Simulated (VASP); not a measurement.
SiC: single point with PBE

The system is SiC.

```
Si C
1.0
    -3.09177    0.00000    0.00000
     1.54588   -2.67755    0.00000
    -1.54573    0.89243   10.14804
Si C
4 4
Direct
  0.36469 0.63531 0.90603
  0.53134 0.46866 0.40603
  0.28133 0.71867 0.15603
  0.11468 0.88532 0.65603
  0.63535 0.36465 0.09397
  0.46870 0.53130 0.59397
  0.21869 0.78131 0.34397
  0.05204 0.94796 0.84397
```

This cell differs from its parent crystal: the part above a cut slid along it.

| Property | Result |
| --- | --- |
| Program | VASP 6.6.1 |
| Task | single point |
| Functional | PBE |
| Potentials or basis | VASP PAW PBE potentials, release 64 (Si, C) |
| Cutoff | 520 eV |
| k mesh | 10 × 10 × 3 |
| Occupations | gaussian, width 0.05 eV |
| Spin | no spin polarisation |

```
Pressure               : -2.2 GPa
Largest force          : 0.376 eV/Å
Band gap on the k mesh : 0.46 eV (least direct gap 1.48 eV)
```

Forces on the atoms (eV/Å):
```
Si   0.000  0.000 -0.239
Si   0.000  0.000 -0.176
Si   0.000  0.000  0.376
Si   0.000  0.000 -0.065
C    0.000  0.000 -0.077
C    0.000  0.000  0.071
C    0.000  0.000  0.265
C    0.000  0.000 -0.155
```

Stress tensor (GPa, compression positive):
```
-4.78  0.00  0.00
 0.00 -4.78  0.00
 0.00  0.00  2.82
```

Levels at points of the mesh, in eV from the valence-band top:
```csv
k point,band 14,band 15,band 16,band 17,band 18,band 19
"(0.00, 0.00, 0.00)",-0.31,-0.31,0.00,4.15,4.73,5.52
"(0.50, 0.00, 0.00)",-1.89,-1.79,-1.02,0.46,2.85,3.23
"(0.50, 0.50, 0.00)",-2.62,-1.42,-1.42,0.77,2.82,3.24
```

It took 82 s on 1 thread of Intel(R) Xeon(R) 6975P-C (Granite Rapids), with other jobs on the host, peak memory 0.28 GiB.

Caveat: the cell differs from its parent crystal (the part above a cut slid along it); the stress differs along the axes, from -5 to 3 GPa; semilocal functionals underestimate gaps, and a narrow one can read as zero. A k mesh can miss the band edges.
